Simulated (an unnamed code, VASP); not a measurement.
# Re in VASP and in the unnamed code

```
Re
1.0
     2.75145    0.00000    0.00000
    -1.37573    2.38283    0.00000
     0.00000    0.00000    4.44818
Re
2
Direct
  0.33333 0.66667 0.25000
  0.66667 0.33333 0.75000
```

Change from the starting cell: volume scaled by 0.975, PAW files.

Alike in both runs: task electric field gradients; functional PBE; k mesh 14 × 14 × 8; occupations fermi-dirac, width 0.08 eV; no spin polarisation.

|  | VASP | unnamed code |
| --- | --- | --- |
| version | VASP 6.6.1 | unnamed code |
| potentials or method | VASP PAW PBE potentials, release 64 (Re) | PAW with the unnamed code's default frozen-core files, scalar-relativistic |
| plane-wave cutoff (eV) | 520 | 420 |
| valence electrons in the cell | 14 | 30 |

The unnamed code gave:

```
pressure (GPa)                                                : 9.8
traceless stress, the component that is largest in VASP (GPa) : 0.04
size of Vzz on the site where it differs most (V/Å²)          : 63.6
```

**Question.** Which values does VASP return?

**Answer.** Pressure (GPa): 9.4; traceless stress, the component that is largest in VASP (GPa): -0.08; size of Vzz on the site where it differs most (V/Å²): 71.4.

The functional is the same, so the differences come from potentials, cutoffs and numerics. VASP's potentials hold 14 valence electrons a cell and the unnamed code's 30, so a difference there can come from the potentials and not from the codes.

Neither program's run includes spin-orbit coupling.

How long it took:

|  | VASP | unnamed code |
| --- | --- | --- |
| wall time | not given | 4.1 s |
| run on | 1 core | 1 thread |
| processor | Intel Xeon 6975P-C (Granite Rapids) | Arm Neoverse V1 |
| launch command | `mpirun -np 1 vasp_std > vasp.out` | `dft run input.yaml --threads 1 --pin off --max-ram 2048MiB --backend cpu --events-out ev --progress --plain --runs-dir out` |

Each time is that of a single run on a host shared with other jobs, which can slow it. A time includes anything else that the run computed. The unnamed code was a development build.
